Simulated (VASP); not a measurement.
# Sc3VH (Pm-3m) in VASP: notebook

Sc3VH is run at these levels: PBE; tasks: single point, relaxation of cell and atoms.

All numbers are computed with VASP 6.6.1; they aren't measurements. Logs are shortened: lines on timing, memory, paths and dates and some standing lists are left out, and cuts for length are marked.

**1. The cell of the first run**

The structure is cubic, space group Pm-3m (No. 221). Conventional cell: a = 4.927 Å, b = 4.927 Å, c = 4.927 Å, α = 90.00°, β = 90.00°, γ = 90.00°. Within 3.3 Å of Sc (site symmetry 4/mmm) lie 2 V at 2.46 Å. Within 3.3 Å of V (site symmetry m-3m) lie 6 Sc at 2.46 Å. H (site symmetry m-3m) has 12 Sc at 3.48 Å and 8 V at 4.27 Å within 4.6 Å.

The cell was generated, and may not be a known phase.

**2. Single point, PBE, collinear spin, ferromagnetic start**

INCAR

```
ALGO = Normal
EDIFF = 1E-6
ENCUT = 520
GGA = PE
ISIF = 2
ISMEAR = 0
ISPIN = 2
LASPH = True
LCHARG = True
LELF = True
LMAXMIX = 4
LORBIT = 11
LREAL = False
LVHAR = True
LWAVE = False
MAGMOM = 0 0 0 2 0
NBANDS = 36
NELM = 150
PREC = Accurate
SIGMA = 0.1
```

KPOINTS

```
k-points
0
Gamma
  4 4 4
```

POSCAR

```
Sc3VH
1.0
    4.9274055950      0.0000000000      0.0000000000
    0.0000000000      4.9274055950      0.0000000000
    0.0000000000      0.0000000000      4.9274055950
Sc V H
3 1 1
Direct
    0.0000000000      0.5000000000      0.5000000000
    0.5000000000      0.0000000000      0.5000000000
    0.5000000000      0.5000000000      0.0000000000
    0.5000000000      0.5000000000      0.5000000000
    0.0000000000      0.0000000000      0.0000000000
```

Potentials or basis: VASP PAW PBE potentials, release 64 (Sc_sv, V_sv, H).

On the command line:

```bash
$ cat potpaw_PBE.64/Sc_sv/POTCAR potpaw_PBE.64/V_sv/POTCAR potpaw_PBE.64/H/POTCAR > POTCAR
$ mpirun -np 1 vasp_std > vasp.out
```

OUTCAR:

```text
EDIFF = 1E-6
   ENCUT = 520
   GGA = PE
   ISIF = 2
   ISMEAR = 0
   ISPIN = 2
   LASPH = True
   LORBIT = 11
   LREAL = False
   NELM = 150
   PREC = Accurate

 ion  position               nearest neighbor table
   1  0.000  0.500  0.500-   4 2.46   4 2.46
   2  0.500  0.000  0.500-   4 2.46   4 2.46
   3  0.500  0.500  0.000-   4 2.46   4 2.46
   4  0.500  0.500  0.500-   1 2.46   2 2.46   3 2.46   3 2.46   2 2.46   1 2.46
   5  0.000  0.000  0.000-

  LATTYP: Found a simple cubic cell.
 ALAT       =     4.9274055950

  Lattice vectors:

 A1 = (   4.9274055950,   0.0000000000,   0.0000000000)
 A2 = (   0.0000000000,   4.9274055950,   0.0000000000)
 A3 = (   0.0000000000,   0.0000000000,   4.9274055950)

Analysis of symmetry for initial positions (statically):
=====================================================================
 Subroutine PRICEL returns:
 Original cell was already a primitive cell.

 Routine SETGRP: Setting up the symmetry group for a
 simple cubic supercell.

 Subroutine GETGRP returns: Found 48 space group operations
 (whereof 48 operations were pure point group operations)
 out of a pool of 48 trial point group operations.

The static configuration has the point symmetry O_h .

Analysis of symmetry for dynamics (positions and initial velocities):
=====================================================================
 Subroutine PRICEL returns:
 Original cell was already a primitive cell.

 Routine SETGRP: Setting up the symmetry group for a
 simple cubic supercell.

 Subroutine GETGRP returns: Found 48 space group operations
 (whereof 48 operations were pure point group operations)
 out of a pool of 48 trial point group operations.

The dynamic configuration has the point symmetry O_h .

Analysis of structural, dynamic, and magnetic symmetry:
=====================================================================
 Subroutine PRICEL returns:
 Original cell was already a primitive cell.

 Routine SETGRP: Setting up the symmetry group for a
 simple cubic supercell.

 Subroutine GETGRP returns: Found 48 space group operations
 (whereof 48 operations were pure point group operations)
 out of a pool of 48 trial point group operations.

The overall configuration has the point symmetry O_h .

 Subroutine INISYM returns: Found 48 space group operations
 (whereof 48 operations are pure point group operations),
 and found     1 'primitive' translations

----------------------------------------------------------------------------------------

                                     Primitive cell

  volume of cell :     119.6341

  direct lattice vectors                    reciprocal lattice vectors
     4.927405595  0.000000000  0.000000000     0.202946557  0.000000000  0.000000000
     0.000000000  4.927405595  0.000000000     0.000000000  0.202946557  0.000000000
     0.000000000  0.000000000  4.927405595     0.000000000  0.000000000  0.202946557

  length of vectors
     4.927405595  4.927405595  4.927405595     0.202946557  0.202946557  0.202946557

  position of ions in fractional coordinates (direct lattice)
     0.000000000  0.500000000  0.500000000
     0.500000000  0.000000000  0.500000000
     0.500000000  0.500000000  0.000000000
     0.500000000  0.500000000  0.500000000
     0.000000000  0.000000000  0.000000000

  ion indices of the primitive-cell ions
   primitive index   ion index
                 1           1
                 2           2
                 3           3
                 4           4
                 5           5

----------------------------------------------------------------------------------------

 KPOINTS: k-points

Automatic generation of k-mesh.
 Grid dimensions read from file:
 generate k-points for:    4    4    4

 Generating k-lattice:

  Cartesian coordinates                     Fractional coordinates (reciprocal lattice)
     0.050736639  0.000000000  0.000000000     0.250000000  0.000000000  0.000000000
     0.000000000  0.050736639  0.000000000     0.000000000  0.250000000  0.000000000
     0.000000000  0.000000000  0.050736639     0.000000000  0.000000000  0.250000000

  Length of vectors
     0.050736639  0.050736639  0.050736639

  Shift w.r.t. Gamma in fractional coordinates (k-lattice)
     0.000000000  0.000000000  0.000000000

 Subroutine IBZKPT returns following result:
 ===========================================

 Found     10 irreducible k-points:

 Following reciprocal coordinates:
            Coordinates               Weight
  0.000000  0.000000  0.000000      1.000000
  0.250000  0.000000  0.000000      6.000000
  0.500000  0.000000  0.000000      3.000000
  0.250000  0.250000  0.000000     12.000000
  0.500000  0.250000  0.000000     12.000000
  0.500000  0.500000  0.000000      3.000000
  0.250000  0.250000  0.250000      8.000000
  0.500000  0.250000  0.250000     12.000000
  0.500000  0.500000  0.250000      6.000000
  0.500000  0.500000  0.500000      1.000000
   k-points           NKPTS =     10   k-points in BZ     NKDIM =     10   number of bands    NBANDS=     36
   number of dos      NEDOS =    301   number of ions     NIONS =      5
   total plane-waves  NPLWV =  64000
   dimension x,y,z NGX =    40 NGY =   40 NGZ =   40
   dimension x,y,z NGXF=    80 NGYF=   80 NGZF=   80
   ions per type =               3   1   1
   NGX,Y,Z   is equivalent  to a cutoff of  13.50, 13.50, 13.50 a.u.
   NGXF,Y,Z  is equivalent  to a cutoff of  26.99, 26.99, 26.99 a.u.
 SYSTEM =  unknown system
   PREC   = accura    normal or accurate (medium, high low for compatibility)
   ISTART =      0    job   : 0-new  1-cont  2-samecut
   ICHARG =      2    charge: 1-file 2-atom 10-const
   ISPIN  =      2    spin polarized calculation?
   LNONCOLLINEAR =      F non collinear calculations
   LSORBIT =      F    spin-orbit coupling
   LASPH  =      T    aspherical Exc in radial PAW
   ENCUT  =  520.0 eV  38.22 Ry    6.18 a.u.   9.16  9.16  9.16*2*pi/ulx,y,z
   NELM   =    150;   NELMIN=  2; NELMDL= -5     # of ELM steps
   EDIFF  = 0.1E-05   stopping-criterion for ELM
   LREAL  =      F    real-space projection
   EDIFFG = 0.1E-04   stopping-criterion for IOM
   NSW    =      0    number of steps for IOM
   IBRION =     -1    ionic relax: 0-MD 1-quasi-New 2-CG
   NFREE  =      0    steps in history (QN), initial steepest desc. (CG)
   ISIF   =      2    stress and relaxation
   ISYM   =      2    0-nonsym 1-usesym 2-fastsym
   POTIM  = 0.5000    time-step for ionic-motion
   TEBEG  =    0.0;   TEEND  =   0.0 temperature during run
   PSTRESS=    0.0 pullay stress
   NELECT =      47.0000    total number of electrons
   NUPDOWN=      -1.0000    fix difference up-down
   EMIN   =  10.00;   EMAX   =-10.00  energy-range for DOS
   EFERMI =   0.00;   METHOD = LEGACY
   ISMEAR =     0;   SIGMA  =   0.10  broadening in eV -4-tet -1-fermi 0-gaus
   EFERMI_NEDOS =   21; number of points for ismear=-14 and -15
   IALGO  =     38    algorithm
   IMIX   =      4    mixing-type and parameters
     AMIX     =   0.40;   BMIX     =  1.00
     AMIX_MAG =   1.60;   BMIX_MAG =  1.00
  volume/ion in A,a.u.               =      23.93       161.47
  Fermi-wavevector in a.u.,A,eV,Ry     =   1.199009  2.265799 19.560045  1.437623
  Thomas-Fermi vector in A             =   2.334883
   LORBIT       =     11    0 simple, 1 ext, 2 COOP (PROOUT), +10 PAW based schemes
   GGA     = PE    functional components
   LHFCALC =     F    Hartree Fock is set to
   AEXX    =    0.0000 exact exchange contribution
   IVDW    =     0    specifies the selected vdW correction
   LEPSILON=     F    determine dielectric tensor
   LRPA    =     F    only Hartree local field effects (RPA)
 spin polarized calculation
 Gauss-broadening in eV      SIGMA  =   0.10
  energy-cutoff  :      520.00
  volume of cell :      119.63
 maximum number of plane-waves:      3238
 NGX is ok and might be reduce to    40

 number of electron      46.9999997 magnetization       0.9274979

 Free energy of the ion-electron system (eV)
  ---------------------------------------------------
  ext. energy  EPLUGINS =         0.00000000
  ---------------------------------------------------
  free energy    TOTEN  =       -26.03035720 eV

  energy without entropy =      -25.99755126  energy(sigma->0) =      -26.01395423

 E-fermi :   2.6722     XC(G=0):  -8.9220

 val. band max:        2.6720231085   @ k =   0.5000   0.2500   0.2500
 cond. band min:       2.6775579331   @ k =   0.5000   0.5000   0.0000
 fundamental gap:      0.0055348245
 Fermi energy:         2.6721877596

 spin component 1

 k-point     1 :       0.0000    0.0000    0.0000
  band No.  band energies     occupation
      1     -60.6902      1.00000
      2     -46.9766      1.00000
      3     -46.9553      1.00000
      4     -46.9553      1.00000
      5     -34.6989      1.00000
      6     -34.6989      1.00000
[... 27 lines left out ...]
     34       5.9944      0.00000
     35       5.9944      0.00000

 k-point     2 :       0.2500    0.0000    0.0000
  band No.  band energies     occupation
      1     -60.6900      1.00000
      2     -46.9748      1.00000
      3     -46.9600      1.00000
      4     -46.9553      1.00000
      5     -34.6987      1.00000
      6     -34.6987      1.00000
[... 27 lines left out ...]
     34       5.9951      0.00000
     35       6.2809      0.00000
[... 264 lines left out ...]
     34       5.1801      0.00000
     35       5.2591      0.00000

 k-point    10 :       0.5000    0.5000    0.5000
  band No.  band energies     occupation
      1     -60.6889      1.00000
      2     -46.9682      1.00000
      3     -46.9682      1.00000
      4     -46.9682      1.00000
      5     -34.6547      1.00000
      6     -34.6547      1.00000
[... 27 lines left out ...]
     34       5.0462      0.00000
     35       5.0462      0.00000
 Fermi energy:         2.6721877596

 spin component 2

 k-point     1 :       0.0000    0.0000    0.0000
  band No.  band energies     occupation
      1     -60.2828      1.00000
      2     -46.9082      1.00000
      3     -46.8869      1.00000
      4     -46.8869      1.00000
      5     -34.2950      1.00000
      6     -34.2950      1.00000
[... 27 lines left out ...]
     34       6.0268      0.00000
     35       6.0268      0.00000

 k-point     2 :       0.2500    0.0000    0.0000
  band No.  band energies     occupation
      1     -60.2826      1.00000
      2     -46.9064      1.00000
      3     -46.8916      1.00000
      4     -46.8869      1.00000
      5     -34.2947      1.00000
      6     -34.2947      1.00000
[... 27 lines left out ...]
     34       6.0275      0.00000
     35       6.3967      0.00000
[... 264 lines left out ...]
     34       5.2486      0.00000
     35       5.5256      0.00000

 k-point    10 :       0.5000    0.5000    0.5000
  band No.  band energies     occupation
      1     -60.2815      1.00000
      2     -46.8996      1.00000
      3     -46.8996      1.00000
      4     -46.8996      1.00000
      5     -34.2497      1.00000
      6     -34.2497      1.00000
[... 27 lines left out ...]
     34       5.2701      0.00000
     35       5.2718      0.00000
 [bands above 35 left out]

------------------------ aborting loop because EDIFF is reached ----------------------------------------

  FORCE on cell =-STRESS in cart. coord.  units (eV):
  Direction    XX          YY          ZZ          XY          YZ          ZX
  --------------------------------------------------------------------------------------
  -------------------------------------------------------------------------------------
  Total        0.1766376      0.1766376      0.1766376     -0.0000000      0.0000000     -0.0000000
  in kB        2.3655863      2.3655863      2.3655863     -0.0000000      0.0000000     -0.0000000
  external PRESSURE =       2.3655863 kB  Pullay stress =       0.0000000 kB

 VOLUME and BASIS-vectors are now :
 -----------------------------------------------------------------------------
  energy-cutoff  :      520.00
  volume of cell :      119.63
      direct lattice vectors                 reciprocal lattice vectors
     4.927405595  0.000000000  0.000000000     0.202946557  0.000000000  0.000000000
     0.000000000  4.927405595  0.000000000     0.000000000  0.202946557  0.000000000
     0.000000000  0.000000000  4.927405595     0.000000000  0.000000000  0.202946557

 POSITION                                       TOTAL-FORCE (eV/Angst)
 -----------------------------------------------------------------------------------
      0.00000      2.46370      2.46370         0.000000      0.000000      0.000000
      2.46370      0.00000      2.46370         0.000000      0.000000      0.000000
      2.46370      2.46370      0.00000         0.000000      0.000000      0.000000
      2.46370      2.46370      2.46370         0.000000      0.000000      0.000000
      0.00000      0.00000      0.00000         0.000000      0.000000      0.000000
 -----------------------------------------------------------------------------------
    total drift:                               -0.000000      0.000000     -0.000000

  FREE ENERGIE OF THE ION-ELECTRON SYSTEM (eV)
  ---------------------------------------------------
  free  energy   TOTEN  =       -26.0303572017 eV

  energy  without entropy=      -25.9975512576  energy(sigma->0) =      -26.01395423

 total charge

# of ion       s       p       d       tot
------------------------------------------
    1        2.285   6.068   1.139   9.492
    2        2.285   6.068   1.139   9.492
    3        2.285   6.068   1.139   9.492
    4        2.407   6.110   3.461  11.978
    5        0.375   0.002   0.000   0.377
--------------------------------------------------
tot          9.638  24.315   6.878  40.831

 magnetization (x)

# of ion       s       p       d       tot
------------------------------------------
    1        0.001   0.014   0.078   0.092
    2        0.001   0.014   0.078   0.092
    3        0.001   0.014   0.078   0.092
    4        0.011   0.002   0.437   0.451
    5       -0.003   0.000   0.000  -0.003
--------------------------------------------------
tot          0.010   0.043   0.671   0.724
```

Wall time 2.7 min (1 thread of Intel Xeon Platinum 8375C at 2.90GHz (Ice Lake), shared host); peak memory 0.32 GiB.

Results:

* Free energy: -26.0304 eV
* Pressure: 0.2 GPa
* Net moment: 0.93 μB per cell
* Site moments: Sc +0.09; V +0.45; H -0.00 μB
* Valence electrons inside the program's atomic spheres: Sc 9.49; V 11.98; H 0.38

Caveat: a moment this small can come from the mesh or the smearing.

**3. Relaxation of cell and atoms, PBE, collinear spin, ferromagnetic start**

This run uses another cell than the first one, of 16.73 Å³/atom.

INCAR

```
ALGO     = Normal         # electronic algorithm
EDIFF    = 1E-7           # SCF threshold, eV
EDIFFG   = -0.04          # ionic threshold
ENCUT    = 600            # plane-wave cutoff, eV
GGA      = PE             # functional
IBRION   = 2              # ionic algorithm
ISIF     = 3              # what is computed and relaxed
ISMEAR   = 0              # smearing method
ISPIN    = 2              # spin polarisation
LASPH    = True           # aspherical terms in the spheres
LCHARG   = False          # write CHGCAR
LMAXMIX  = 4              # l up to which the mixer works
LORBIT   = 11             # projections on sites
LREAL    = False          # projectors in reciprocal space
LWAVE    = False          # write WAVECAR
MAGMOM   = 0 0 0 2 0      # initial moments
NELM     = 150            # most SCF steps
NSW      = 90             # ionic steps
PREC     = Accurate       # precision mode
SIGMA    = 0.1            # smearing width, eV
```

KPOINTS is that of step 2.

Edit POSCAR of step 2 so:

```diff
@@ -2,5 +2,5 @@
 1.0
-    4.9274055950      0.0000000000      0.0000000000
-    0.0000000000      4.9274055950      0.0000000000
-    0.0000000000      0.0000000000      4.9274055950
+    4.3730974700      0.0000000000      0.0000000000
+    0.0000000000      4.3730974700      0.0000000000
+    0.0000000000      0.0000000000      4.3730974700
 Sc V H
```

Potentials or basis: VASP PAW PBE potentials, release 64 (Sc_sv, V_sv, H).

On the command line:

```bash
$ cat potpaw_PBE.64/Sc_sv/POTCAR potpaw_PBE.64/V_sv/POTCAR potpaw_PBE.64/H/POTCAR > POTCAR
$ mpirun -np 1 vasp_std > vasp.out
```

It took 3.9 min on 1 thread of Intel Xeon Platinum 8375C at 2.90GHz (Ice Lake), shared host; peak memory 0.27 GiB.

It converged, with:

```
Free energy                                           : -26.0079 eV
Relaxed volume                                        : 24.02 Å³/atom
Relaxed cell                                          : a = 4.934 Å, b = 4.934 Å, c = 4.934 Å, α = 90.00°, β = 90.00°, γ = 90.00°
Space group after relaxing (to 0.1 Å)                 : Pm-3m (No. 221)
Energy gained by relaxing                             : 428.3 meV/atom
Ionic steps                                           : 2
Pressure after relaxing                               : -0.1 GPa
Net moment                                            : 0.00 μB per cell
Valence electrons inside the program's atomic spheres : Sc 9.49; V 11.97; H 0.38
```

The path:
```csv
step,energy change (eV),largest force (eV/Å),pressure (GPa),volume (Å³)
1,0.0000,0.0000,25.46,83.63
2,-2.1413,0.0000,-0.10,120.11
```

Final structure:
```
CELL_PARAMETERS angstrom
4.93395 0.00000 0.00000
0.00000 4.93395 0.00000
0.00000 0.00000 4.93395
ATOMIC_POSITIONS crystal
Sc 0.00000 0.50000 0.50000
Sc 0.50000 0.00000 0.50000
Sc 0.50000 0.50000 0.00000
V 0.50000 0.50000 0.50000
H 0.00000 0.00000 0.00000
```

Levels at points of the mesh, in eV from the Fermi level:
Spin up:
```
           k point  band 21  band 22  band 23  band 24  band 25  band 26
(0.00, 0.00, 0.00)    -1.79    -1.23    -1.23     0.12     0.12     1.47
(0.50, 0.00, 0.00)    -1.22    -1.10    -0.31     0.39     0.58     0.58
(0.50, 0.50, 0.00)    -1.02    -1.02     0.03     0.05     0.26     0.76
(0.50, 0.50, 0.50)    -0.55    -0.55    -0.55    -0.21     1.00     1.23
```
Spin down:
```
           k point  band 21  band 22  band 23  band 24  band 25  band 26
(0.00, 0.00, 0.00)    -1.79    -1.23    -1.23     0.12     0.12     1.47
(0.50, 0.00, 0.00)    -1.22    -1.10    -0.31     0.39     0.58     0.58
(0.50, 0.50, 0.00)    -1.02    -1.02     0.03     0.05     0.26     0.76
(0.50, 0.50, 0.50)    -0.55    -0.55    -0.55    -0.21     1.00     1.00
```

Caveat: the volume moved by over 15 % at a fixed basis, so the end points are rough; the moments typed at the start vanished in this run.
